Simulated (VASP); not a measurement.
Input of a VASP 6.6.1 run:

Contents of INCAR:

```
ALGO     = Normal         # electronic algorithm
EDIFF    = 1E-7           # SCF threshold, eV
ENCUT    = 520            # plane-wave cutoff, eV
GGA      = PE             # functional
ISIF     = 2              # what is computed and relaxed
ISMEAR   = 0              # smearing method
ISPIN    = 2              # spin polarisation
LASPH    = T              # aspherical terms in the spheres
LCHARG   = F              # write CHGCAR
LMAXMIX  = 4              # l up to which the mixer works
LORBIT   = 11             # projections on sites
LREAL    = F              # projectors in reciprocal space
LWAVE    = F              # write WAVECAR
MAGMOM   = 0 0.91 -0.02 -0.02 -0.02 -0.02 0 # initial moments
NBANDS   = 42             # bands
NELM     = 150            # most SCF steps
PREC     = Accurate       # precision mode
SIGMA    = 0.1            # smearing width, eV
```

The input KPOINTS:

```
k-points
0
Gamma
  4 4 2
```

The input POSCAR:

```
CsNbCl5
1.0
    4.4284129444      0.0000000000      0.0000000000
    0.0000000000      4.4284129444      0.0000000000
    0.0000000000      0.0000000000     11.2659925460
Cs Nb Cl
1 1 5
Direct
    0.0000000000      0.0000000000      0.0000000000
    0.0000000000      0.0000000000      0.5000000000
    0.0000000000      0.5000000000      0.3710938711
    0.0000000000      0.5000000000      0.6289061289
    0.5000000000      0.0000000000      0.3710938711
    0.5000000000      0.0000000000      0.6289061289
    0.5000000000      0.5000000000      0.0000000000
```

Potentials or basis: VASP PAW PBE potentials, release 64 (Cs_sv, Nb_sv, Cl).

The run is started by

```console
$ cat potpaw_PBE.64/Cs_sv/POTCAR potpaw_PBE.64/Nb_sv/POTCAR potpaw_PBE.64/Cl/POTCAR > POTCAR
$ mpirun -np 1 vasp_std > vasp.out
```

(1) Estimate the net moment.

(2) Predict the largest force.

(3) Predict the pressure.

(4) What does it give for the site moments?

## Answers

(1) 1.08 μB per cell.

(2) 0.013 eV/Å.

(3) -0.1 GPa.

(4) Cs +0.00; Nb +0.91; Cl -0.03, -0.00 (each value once) μB.

Timing: the PBE single point behind this (7 atoms in its input) took 5.8 min of wall time on one MPI rank of Intel Xeon 8481C. The host was shared with other jobs, which can slow a run.
